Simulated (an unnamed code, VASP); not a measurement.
# Two plane-wave programs on BP

The input INCAR:

```
SYSTEM = BP
PREC = Accurate
ENCUT = 450
EDIFF = 1E-7
ISMEAR = 0
SIGMA = 0.02
LREAL = .FALSE.
LASPH = .TRUE.
NELM = 120
ALGO = Normal
ISIF = 2
LWAVE = .FALSE.
LCHARG = .FALSE.
LDIPOL = .TRUE.
IDIPOL = 3
DIPOL = 0.5 0.5 0.500
GGA = PE
IVDW = 12
IBRION = 2
NSW = 60
EDIFFG = -0.01
GGA_COMPAT = .FALSE.
NELMIN = 4
NELMDL = -8
```

The input KPOINTS:

```
regular mesh
0
G
  12 12 1
  0 0 0
```

Contents of POSCAR:

```
BP
1.0
    3.4304018214      0.0000000000      0.0000000000
   -1.7152009107      2.9708151225      0.0000000000
    0.0000000000      0.0000000000     28.0000000000
B P
1 1
Direct
    0.3333333333      0.6666666667      0.5000000000
    0.6666666667      0.3333333333      0.5000000000
```

Input for the unnamed code:

```yaml
crystal:
  lattice:
    - [3.4304018214, 0.0, 0.0]
    - [-1.7152009107, 2.9708151225, 0.0]
    - [0.0, 0.0, 28.0]
  atoms:
    - { symbol: B, position: [0.3333333333, 0.6666666667, 0.5] }
    - { symbol: P, position: [0.6666666667, 0.3333333333, 0.5] }
  periodic: [true, true, false]
basis:
  ecutwfc: 420
kpoints:
  mp_grid: { grid: [12, 12, 1] }
  band_path:
    path:
      - [0, 0, 0]
      - [0.5, 0, 0]
      - [0.333333333333, 0.333333333333, 0]
      - [0, 0, 0]
    npoints: 8
hamiltonian:
  xc: pbe
  dispersion: d3bj
scf:
  occupations: { method: gaussian, width: 0.02 }
output:
  forces: true
  stress: true
  eigenvalues: true
relax:
  adjacent_minimum: "off"
  f_tol: 0.01
  max_steps: 40
```

Change from the starting cell: biaxial strain +0.070, atoms relaxed.

Alike in both runs: task relaxation of the atoms; functional PBE; dispersion D3(BJ); k mesh 12 × 12 × 1; occupations gaussian, width 0.02 eV; no spin polarisation.

|  | VASP | unnamed code |
| --- | --- | --- |
| version | VASP 6.6.1 | unnamed code |
| potentials or method | VASP PAW PBE potentials, release 64 (B, P) | scalar-relativistic, plane waves, PAW |
| plane-wave cutoff (eV) | 450 | 420 |
| valence electrons in the cell | 8 | 8 |

The unnamed code gave:

```
gap on the k mesh at the Fermi level, each at its own relaxed structure (eV) : 1.05
```

Problem. What did VASP give for the same quantities?

Solution. gap on the k mesh at the Fermi level, each at its own relaxed structure (eV): 1.06.

The unnamed code's warnings: stress scf threshold loose.

Noted on VASP's run: the relaxation stopped at its first step, so nothing moved.
